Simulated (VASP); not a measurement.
Set up this calculation in VASP 6.6.1, as the native input.

```
Task                   : relaxation of cell and atoms
Functional             : PBEsol
Potentials or basis    : VASP PAW PBE potentials, release 64 (Sn_d, O)
Cutoff                 : 600 eV
k mesh                 : 7 × 7 × 6
Occupations            : fermi-dirac, width 0.05 eV
Spin                   : no spin polarisation
Target pressure        : 10 GPa
Dipole correction      : no
Further INCAR settings : ALGO = Normal; EDIFF = 1e-06; IBRION = 2; EDIFFG = -0.02; NSW = 80; ISIF = 3
```

The structure of SnO lies in POSCAR:

```
SnO
1.0
    3.8136952200      0.0000000000      0.0000000000
    0.0000000000      3.8136952200      0.0000000000
    0.0000000000      0.0000000000      4.8869133000
Sn O
2 2
Direct
    0.5000000000      0.0000000000      0.7646261400
    0.0000000000      0.5000000000      0.2353738600
    0.0000000000      0.0000000000      0.0000000000
    0.5000000000      0.5000000000      0.0000000000
```

One way to write it, as run:

INCAR

```
PREC = Accurate ; ENCUT = 600
EDIFF = 1E-6 ; ISMEAR = -1
SIGMA = 0.05 ; LREAL = F
LASPH = T ; NELM = 100
ALGO = Normal ; ISIF = 3
LWAVE = F ; LCHARG = F
GGA = PS ; IBRION = 2
NSW = 80 ; EDIFFG = -0.02
PSTRESS = 100.0
```

KPOINTS

```
Automatic mesh
0
Gamma
  7 7 6
```

Potentials or basis: VASP PAW PBE potentials, release 64 (Sn_d, O).

Run with:

```console
$ cat potpaw_PBE.64/Sn_d/POTCAR potpaw_PBE.64/O/POTCAR > POTCAR
$ mpirun -np 1 vasp_std > vasp.out
```

It gave:

```
Relaxed volume                                             : 14.59 Å³/atom
Relaxed cell                                               : a = 3.686 Å, b = 3.686 Å, c = 4.295 Å, α = 90.00°, β = 90.00°, γ = 90.00°
Space group after relaxing (to 0.1 Å)                      : P4/nmm (No. 129)
Energy change on relaxing (the run minimises the enthalpy) : +60.8 meV/atom
Ionic steps                                                : 14
Pressure after relaxing                                    : 10.0 GPa
Band gap on the k mesh                                     : zero (bands 20 and 21 overlap by 0.87 eV)
```

Caveat: the cell is relaxed towards a set pressure, so the run minimises the enthalpy, not the energy; the volume moved by over 15 % at a fixed basis, so the end points are rough; the PAW data sets were made with another functional, which shifts forces and pressure a little; spin-orbit coupling is left out, which moves the levels of the heavy elements.

Wall time 4.5 min on 1 thread of Intel(R) Xeon(R) 6975P-C (Granite Rapids), with other jobs on the host, peak memory 0.24 GiB.
